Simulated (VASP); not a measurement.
Here is a VASP 6.6.1 calculation.

File INCAR:

```
SYSTEM = Fe3Co
PREC = Accurate ; ENCUT = 600
EDIFF = 1E-6 ; ISMEAR = 0
SIGMA = 0.1 ; LREAL = .False.
LASPH = .True. ; NELM = 200
ALGO = Normal ; ISIF = 2
LWAVE = .False. ; LCHARG = .False.
ISPIN = 2 ; MAGMOM = 2.6 2.87 2.87 1.99
LORBIT = 11 ; LMAXMIX = 4
GGA = PS ; NBANDS = 28
GGA_COMPAT = .False.
```

File KPOINTS:

```
Automatic mesh
0
Gamma
  8 8 12
  0.5 0.5 0.5
```

The input POSCAR:

```
Fe3Co
1.0
    4.0235794450      0.0000000000      0.0000000000
    0.0000000000      4.0235794450      0.0000000000
    0.0000000000      0.0000000000      2.8277051700
Fe Co
3 1
Direct
    0.5000000000      0.5000000000      0.0000000000
    0.5000000000      0.0000000000      0.5000000000
    0.0000000000      0.5000000000      0.5000000000
    0.0000000000      0.0000000000      0.0000000000
```

Potentials or basis: VASP PAW PBE potentials, release 64 (Fe, Co).

The run is started by

```bash
$ cat potpaw_PBE.64/Fe/POTCAR potpaw_PBE.64/Co/POTCAR > POTCAR
$ mpirun -np 1 vasp_std > vasp.out
```

Task: Estimate the site moments.

Result: Fe +2.37, +2.59 (each value once); Co +1.74 μB.

Task: Estimate the pressure.

Result: -7.7 GPa.

Task: Predict the net moment.

Result: 9.31 μB per cell.

Stress tensor (GPa, compression positive):
```
-7.86  0.00  0.00
 0.00 -7.86  0.00
 0.00  0.00 -7.39
```

Caveat: the cell stands under tension; the PAW data sets were made with another functional, which shifts forces and pressure a little.

Time and hardware: the PBEsol single point behind this (4 atoms in its input) took 80 s of wall time on one MPI rank of AMD EPYC 9R45 (Zen 5). The host was shared with other jobs.
